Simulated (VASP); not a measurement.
# Si (a cell with a defect) in VASP: further runs, part 2 of 2

VASP 6.6.1. The steps go on from the part before.

## Step 3: Single point, PBE

INCAR reads:

```
ALGO = Normal
EDIFF = 1E-6
ENCUT = 400
GGA = PE
GGA_COMPAT = False
ISIF = 2
ISMEAR = 0
LASPH = True
LCHARG = False
LREAL = False
LWAVE = False
NBANDS = 48
NELM = 120
PREC = Accurate
SIGMA = 0.05
```

KPOINTS reads:

```
k-points
0
Gamma
  2 2 2
```

POSCAR reads:

```
Si
1.0
    0.0000000000      5.4300000000      5.4300000000
    5.4300000000      0.0000000000      5.4300000000
    5.4300000000      5.4300000000      0.0000000000
Si
17
Direct
   -0.0090086556      0.0284661142     -0.0096351750
    0.1232752302      0.1352361878      0.1223039595
    0.0185875691     -0.0050971455      0.4933225599
    0.1232208103      0.1352353591      0.6193692449
    0.0022686924      0.5072519337      0.0017388582
    0.1152877532      0.6552122468      0.1147918048
    0.0022789134      0.5072498158      0.4888209024
    0.1643707182      0.6209847145      0.6073495396
    0.4942777164     -0.0052554328      0.0177731123
    0.6199145488      0.1356110497      0.1222760589
    0.4942234807     -0.0053514733      0.4932890424
    0.6513784530      0.0474852670      0.6505511971
    0.4893222836      0.5076279926      0.0015755064
    0.6080566298      0.6208118785      0.1634326888
    0.5238772560      0.4302827808      0.5229334254
    0.6081325967      0.6206867403      0.6078294659
    0.7908766114      0.6295909761      0.7898128913
```

Potentials or basis: VASP PAW PBE potentials, release 64 (Si).

Started as:

```console
cat potpaw_PBE.64/Si/POTCAR > POTCAR
mpirun -np 1 vasp_std > vasp.out
```

OUTCAR:

```text
EDIFF = 1E-6
   ENCUT = 400
   GGA = PE
   ISIF = 2
   ISMEAR = 0
   LASPH = True
   LREAL = False
   NELM = 120
   PREC = Accurate

 ion  position               nearest neighbor table
   1  0.991  0.028  0.990-   2 2.33   4 2.33  10 2.33   6 2.34
   2  0.123  0.135  0.122-   1 2.33   9 2.33   3 2.33   5 2.33
   3  0.019  0.995  0.493-   4 2.33   2 2.33   8 2.35  12 2.35
   4  0.123  0.135  0.619-   1 2.33   3 2.33  11 2.33   7 2.33
   5  0.002  0.507  0.002-   2 2.33   6 2.35  17 2.40  14 2.48   8 2.48
   6  0.115  0.655  0.115-   1 2.34  13 2.35   7 2.35   5 2.35
   7  0.002  0.507  0.489-   4 2.33   6 2.35  17 2.40  16 2.48   8 2.48
   8  0.164  0.621  0.607-  15 2.30   3 2.35  17 2.47   7 2.48   5 2.48
   9  0.494  0.995  0.018-   2 2.33  10 2.33  12 2.35  14 2.35
  10  0.620  0.136  0.122-   1 2.33   9 2.33  11 2.33  13 2.33
  11  0.494  0.995  0.493-   4 2.33  10 2.33  12 2.35  16 2.35
  12  0.651  0.047  0.651-   9 2.35  11 2.35   3 2.35  15 2.40  17 2.62
  13  0.489  0.508  0.002-  10 2.33   6 2.35  17 2.40  16 2.48  14 2.48
  14  0.608  0.621  0.163-  15 2.30   9 2.35  17 2.47  13 2.48   5 2.48
  15  0.524  0.430  0.523-  14 2.30  16 2.30   8 2.30  12 2.40
  16  0.608  0.621  0.608-  15 2.30  11 2.35  17 2.47  13 2.48   7 2.48
  17  0.791  0.630  0.790-   5 2.40   7 2.40  13 2.40   8 2.47  16 2.47  14 2.47  12 2.62

  LATTYP: Found a face centered cubic cell.
 ALAT       =    10.8600000000

  Lattice vectors:

 A1 = (   0.0000000000,   5.4300000000,   5.4300000000)
 A2 = (   5.4300000000,   0.0000000000,   5.4300000000)
 A3 = (   5.4300000000,   5.4300000000,   0.0000000000)

Analysis of symmetry for initial positions (statically):
=====================================================================
 Subroutine PRICEL returns:
 Original cell was already a primitive cell.

 Routine SETGRP: Setting up the symmetry group for a
 face centered cubic supercell.

 Subroutine GETGRP returns: Found  1 space group operations
 (whereof  1 operations were pure point group operations)
 out of a pool of 48 trial point group operations.

The static configuration has the point symmetry C_1 .

Analysis of symmetry for dynamics (positions and initial velocities):
=====================================================================
 Subroutine PRICEL returns:
 Original cell was already a primitive cell.

 Routine SETGRP: Setting up the symmetry group for a
 face centered cubic supercell.

 Subroutine GETGRP returns: Found  1 space group operations
 (whereof  1 operations were pure point group operations)
 out of a pool of 48 trial point group operations.

The dynamic configuration has the point symmetry C_1 .

 Subroutine INISYM returns: Found  1 space group operations
 (whereof  1 operations are pure point group operations),
 and found     1 'primitive' translations

----------------------------------------------------------------------------------------

                                     Primitive cell

  volume of cell :     320.2060

  direct lattice vectors                    reciprocal lattice vectors
     0.000000000  5.430000000  5.430000000    -0.092081031  0.092081031  0.092081031
     5.430000000  0.000000000  5.430000000     0.092081031 -0.092081031  0.092081031
[... 75 lines left out ...]
  0.000000  0.000000  0.500000      1.000000
  0.500000  0.500000  0.500000      1.000000
  0.500000  0.500000  0.000000      1.000000
  0.000000  0.500000  0.500000      1.000000
  0.500000  0.000000  0.500000      1.000000
   k-points           NKPTS =      8   k-points in BZ     NKDIM =      8   number of bands    NBANDS=     48
   number of dos      NEDOS =    301   number of ions     NIONS =     17
   total plane-waves  NPLWV = 125000
   dimension x,y,z NGX =    50 NGY =   50 NGZ =   50
   dimension x,y,z NGXF=   100 NGYF=  100 NGZF=  100
   ions per type =              17
   NGX,Y,Z   is equivalent  to a cutoff of  10.82, 10.82, 10.82 a.u.
   NGXF,Y,Z  is equivalent  to a cutoff of  21.65, 21.65, 21.65 a.u.
 SYSTEM =  unknown system
   PREC   = accura    normal or accurate (medium, high low for compatibility)
   ISTART =      0    job   : 0-new  1-cont  2-samecut
   ICHARG =      2    charge: 1-file 2-atom 10-const
   ISPIN  =      1    spin polarized calculation?
   LNONCOLLINEAR =      F non collinear calculations
   LSORBIT =      F    spin-orbit coupling
   LASPH  =      T    aspherical Exc in radial PAW
   ENCUT  =  400.0 eV  29.40 Ry    5.42 a.u.  12.52 12.52 12.52*2*pi/ulx,y,z
   NELM   =    120;   NELMIN=  2; NELMDL= -5     # of ELM steps
   EDIFF  = 0.1E-05   stopping-criterion for ELM
   LREAL  =      F    real-space projection
   EDIFFG = 0.1E-04   stopping-criterion for IOM
   NSW    =      0    number of steps for IOM
   IBRION =     -1    ionic relax: 0-MD 1-quasi-New 2-CG
   NFREE  =      0    steps in history (QN), initial steepest desc. (CG)
   ISIF   =      2    stress and relaxation
   ISYM   =      2    0-nonsym 1-usesym 2-fastsym
   POTIM  = 0.5000    time-step for ionic-motion
   TEBEG  =    0.0;   TEEND  =   0.0 temperature during run
   PSTRESS=    0.0 pullay stress
   NELECT =      68.0000    total number of electrons
   NUPDOWN=      -1.0000    fix difference up-down
   EMIN   =  10.00;   EMAX   =-10.00  energy-range for DOS
   EFERMI =   0.00;   METHOD = LEGACY
   ISMEAR =     0;   SIGMA  =   0.05  broadening in eV -4-tet -1-fermi 0-gaus
   EFERMI_NEDOS =   21; number of points for ismear=-14 and -15
   IALGO  =     38    algorithm
   IMIX   =      4    mixing-type and parameters
     AMIX     =   0.40;   BMIX     =  1.00
     AMIX_MAG =   1.60;   BMIX_MAG =  1.00
  volume/ion in A,a.u.               =      18.84       127.11
  Fermi-wavevector in a.u.,A,eV,Ry     =   0.976715  1.845724 12.979587  0.953973
  Thomas-Fermi vector in A             =   2.107356
   LORBIT       =      0    0 simple, 1 ext, 2 COOP (PROOUT), +10 PAW based schemes
   GGA     = PE    functional components
   LHFCALC =     F    Hartree Fock is set to
   AEXX    =    0.0000 exact exchange contribution
   IVDW    =     0    specifies the selected vdW correction
   LEPSILON=     F    determine dielectric tensor
   LRPA    =     F    only Hartree local field effects (RPA)
 non-spin polarized calculation
 Gauss-broadening in eV      SIGMA  =   0.05
  energy-cutoff  :      400.00
  volume of cell :      320.21
 maximum number of plane-waves:      5817
   NGX = 25   NGY = 25   NGZ = 25

 number of electron      68.0000000 magnetization

 Free energy of the ion-electron system (eV)
  ---------------------------------------------------
  ext. energy  EPLUGINS =         0.00000000
  ---------------------------------------------------
  free energy    TOTEN  =       -87.70581413 eV

  energy without entropy =      -87.69163643  energy(sigma->0) =      -87.69872528

 E-fermi :   6.7703     XC(G=0):  -9.6958

 val. band max:        6.7333047194   @ k =   0.0000   0.0000   0.0000
 cond. band min:       6.7767773013   @ k =   0.5000   0.0000   0.5000
 fundamental gap:      0.0434725819
 Fermi energy:         6.7702908825

 k-point     1 :       0.0000    0.0000    0.0000
  band No.  band energies     occupation
      1      -6.2305      2.00000
      2      -3.8673      2.00000
      3      -3.5966      2.00000
      4      -3.5965      2.00000
      5      -3.3938      2.00000
      6      -2.7085      2.00000
[... 381 lines left out ...]
     45      10.2894      0.00000
     46      10.4053      0.00000
 [bands above 46 left out]

------------------------ aborting loop because EDIFF is reached ----------------------------------------

  FORCE on cell =-STRESS in cart. coord.  units (eV):
  Direction    XX          YY          ZZ          XY          YZ          ZX
  --------------------------------------------------------------------------------------
  -------------------------------------------------------------------------------------
  Total        8.7145905      8.7088155      8.7298933      0.9749072      0.9669611     -0.9691264
  in kB       43.6041760     43.5752799     43.6807447      4.8780289      4.8382701     -4.8491043
  external PRESSURE =      43.6200669 kB  Pullay stress =       0.0000000 kB

 VOLUME and BASIS-vectors are now :
 -----------------------------------------------------------------------------
  energy-cutoff  :      400.00
  volume of cell :      320.21
      direct lattice vectors                 reciprocal lattice vectors
     0.000000000  5.430000000  5.430000000    -0.092081031  0.092081031  0.092081031
     5.430000000  0.000000000  5.430000000     0.092081031 -0.092081031  0.092081031
     5.430000000  5.430000000  0.000000000     0.092081031  0.092081031 -0.092081031

 POSITION                                       TOTAL-FORCE (eV/Angst)
 -----------------------------------------------------------------------------------
      5.53225     10.75876      5.53565        -0.025889      0.025001     -0.027774
      1.39844      1.33350      1.40372         0.007322      0.012082      0.002552
      8.08106      2.77967      5.50325         0.020362     -0.020967     -0.028665
      4.09750      4.03226      1.40342        -0.012784     -0.007106      0.003079
      2.76382      0.02176      2.76670         0.005508     -0.015799      0.012513
      4.18112      1.24933      4.18381        -0.001042      0.001553     -0.001729
[... 9 lines left out ...]
      6.67084      6.60267      6.67249        -0.023115     -0.011031     -0.018466
      7.70736      8.58314      7.71314         0.019770     -0.018046      0.025696
 -----------------------------------------------------------------------------------
    total drift:                                0.000053     -0.000058      0.000053

  FREE ENERGIE OF THE ION-ELECTRON SYSTEM (eV)
  ---------------------------------------------------
  free  energy   TOTEN  =       -87.7058141302 eV

  energy  without entropy=      -87.6916364312  energy(sigma->0) =      -87.69872528
```

It took 2.1 min on 1 thread of Intel Xeon 8481C, shared host; peak memory 0.34 GiB.

What came out:

| Item | Value |
| --- | --- |
| Free energy | -87.7058 eV |
| Pressure | 4.4 GPa |
| Largest force | 0.045 eV/Å |
| Band gap on the k mesh | zero (bands 34 and 35 overlap by 0.05 eV) |

Forces on the atoms (eV/Å):
```
Si  -0.026  0.025 -0.028
Si   0.007  0.012  0.003
Si   0.020 -0.021 -0.029
Si  -0.013 -0.007  0.003
Si   0.006 -0.016  0.013
Si  -0.001  0.002 -0.002
Si   0.014 -0.005  0.013
Si  -0.019  0.019  0.003
Si  -0.027 -0.025  0.022
Si   0.001  0.000 -0.011
Si   0.026  0.028  0.023
Si   0.013 -0.013  0.016
Si   0.008 -0.007  0.006
Si   0.008  0.023 -0.018
Si  -0.014  0.015 -0.021
Si  -0.023 -0.011 -0.018
Si   0.020 -0.018  0.026
```

Stress tensor (GPa, compression positive):
```
 4.36  0.49 -0.48
 0.49  4.36  0.48
-0.48  0.48  4.37
```

Levels at points of the mesh, in eV from the Fermi level:
```
           k point  band 30  band 31  band 32  band 33  band 34  band 35  band 36  band 37  band 38  band 39
(0.00, 0.00, 0.00)    -1.45    -1.14    -0.70    -0.70    -0.48    -0.04    -0.04     0.28     0.28     0.79
(0.50, 0.00, 0.00)    -1.45    -1.38    -1.35    -0.85    -0.17     0.21     0.70     0.94     1.08     1.34
(0.00, 0.50, 0.00)    -1.37    -1.36    -1.29    -1.29    -0.25     0.39     0.39     1.21     1.21     1.23
(0.00, 0.00, 0.50)    -1.45    -1.38    -1.35    -0.85    -0.17     0.21     0.70     0.94     1.07     1.34
(0.50, 0.50, 0.50)    -1.45    -1.38    -1.35    -0.85    -0.17     0.21     0.70     0.94     1.07     1.34
(0.50, 0.50, 0.00)    -1.93    -1.88    -1.70    -0.74     0.01     0.40     1.32     1.48     1.58     1.93
(0.00, 0.50, 0.50)    -1.93    -1.88    -1.70    -0.75     0.01     0.40     1.32     1.48     1.59     1.93
(0.50, 0.00, 0.50)    -1.93    -1.88    -1.70    -0.74     0.01     0.40     1.32     1.48     1.59     1.93
```

Caveat: the k points lie up to 0.50 Å⁻¹ apart.

The gap in the log of VASP goes by the Fermi energy; the results here count the filled bands.